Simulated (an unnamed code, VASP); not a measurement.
## Ge2Sb3O in VASP and in the unnamed code

```
Ge Sb O
1.0
    -3.05100    3.05100    3.74072
     3.05100   -3.05100    3.74072
     3.05100    3.05100   -3.74072
Ge Sb O
2 3 1
Cartesian
  0.0000 0.0000 1.5135
  0.0000 0.0000 5.9679
  0.0000 3.0510 1.8704
  3.0510 0.0000 1.8704
  0.0000 0.0000 3.7407
  0.0000 0.0000 0.0000
```

Alike in both runs: task relaxation of cell and atoms; functional PBE; k mesh 4 × 4 × 4; occupations gaussian, width 0.1 eV; no spin polarisation.

```csv
,VASP,unnamed code
version,VASP 6.6.1,unnamed code
potentials or method,"VASP PAW PBE potentials, release 64 (Ge_d, Sb, O)","scalar-relativistic, plane waves, PAW"
plane-wave cutoff (eV),600,420
valence electrons in the cell,49,79
```

|  | VASP | unnamed code | unnamed code less VASP |
| --- | --- | --- | --- |
| gap on the k mesh at the Fermi level, each at its own relaxed structure (eV) | none | none | - |
| relaxed volume (Å³/atom) | 24.80 | 25.04 | +0.236 |
| relaxed length of the cell vector where the two differ most in proportion (Å) | 6.404 | 6.435 | +0.0306 |

A gap of «none» marks a metal or a gap that the smearing closes. VASP's potentials hold 49 valence electrons a cell and the unnamed code's 79, so a difference there can come from the potentials and not from the codes.

The k mesh is coarse, so the values compare programs but aren't converged. Neither program's run includes spin-orbit coupling.

How long it took:

|  | VASP | unnamed code |
| --- | --- | --- |
| wall time | not given | 194 s |
| run on | 1 core | 1 thread |
| processor | virtual AMD Turin | Intel Xeon at 2.5 GHz (Skylake/Cascade Lake) |
| launch command | `mpirun -np 1 vasp_std > vasp.out` | `dft run input.yaml --threads 1 --pin off --max-ram 2560MiB --backend cpu --events-out ev --progress --plain --runs-dir out` |

Each run was timed once on a shared host, so it is rough. The unnamed code's time covers its whole relaxation, of 15 steps. The unnamed code was a development build.
